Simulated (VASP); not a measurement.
# Zr2S: single point with PBE

Crystal: Zr2S.

```
Zr S
1.0
     0.00000    3.09878    3.09878
     3.09878    0.00000    3.09878
     3.09878    3.09878    0.00000
Zr S
2 1
Direct
  0.25000 0.25000 0.25000
  0.75000 0.75000 0.75000
  0.00000 0.00000 0.00000
```

The cell was generated, and may not be a known phase.

| Item | Value |
| --- | --- |
| Program | VASP 6.6.1 |
| Task | single point |
| Functional | PBE |
| Potentials or basis | VASP PAW PBE potentials, release 64 (Zr_sv, S) |
| Cutoff | 500 eV |
| k mesh | 6 × 6 × 6 |
| Occupations | gaussian, width 0.1 eV |
| Spin | collinear spin |
| Starting moments | [1.0, 1.0, 0.0] μB |
| Dipole correction | no |
| Further INCAR settings | ALGO = Normal; EDIFF = 1e-06; NBANDS = 26 |

```yaml
Pressure: -0.1 GPa
Band_gap_on_the_k_mesh: zero (filled and empty bands overlap)
Net_moment: 0.00 μB per cell
Valence_electrons_inside_the_program's_atomic_spheres: Zr 9.94; S 3.70
```

Levels at points of the mesh, in eV from the Fermi level:
Spin up:
```tsv
k point	band 13	band 14	band 15	band 16	band 17	band 18
(0.00, 0.00, 0.00)	-2.41	-2.41	-1.68	3.09	3.09	3.09
(0.50, 0.00, 0.00)	-0.57	-0.57	-0.56	0.74	0.74	0.74
(0.50, 0.50, 0.00)	-2.56	-1.62	-1.32	1.23	1.23	1.86
```
Spin down:
| k point | band 13 | band 14 | band 15 | band 16 | band 17 | band 18 |
| --- | --- | --- | --- | --- | --- | --- |
| (0.00, 0.00, 0.00) | -2.41 | -2.41 | -1.68 | 3.09 | 3.09 | 3.09 |
| (0.50, 0.00, 0.00) | -0.57 | -0.57 | -0.56 | 0.74 | 0.74 | 0.74 |
| (0.50, 0.50, 0.00) | -2.56 | -1.62 | -1.32 | 1.23 | 1.23 | 1.86 |

It took 44 s on 1 thread of Intel Xeon 8481C, with other jobs on the host, peak memory 0.21 GiB.
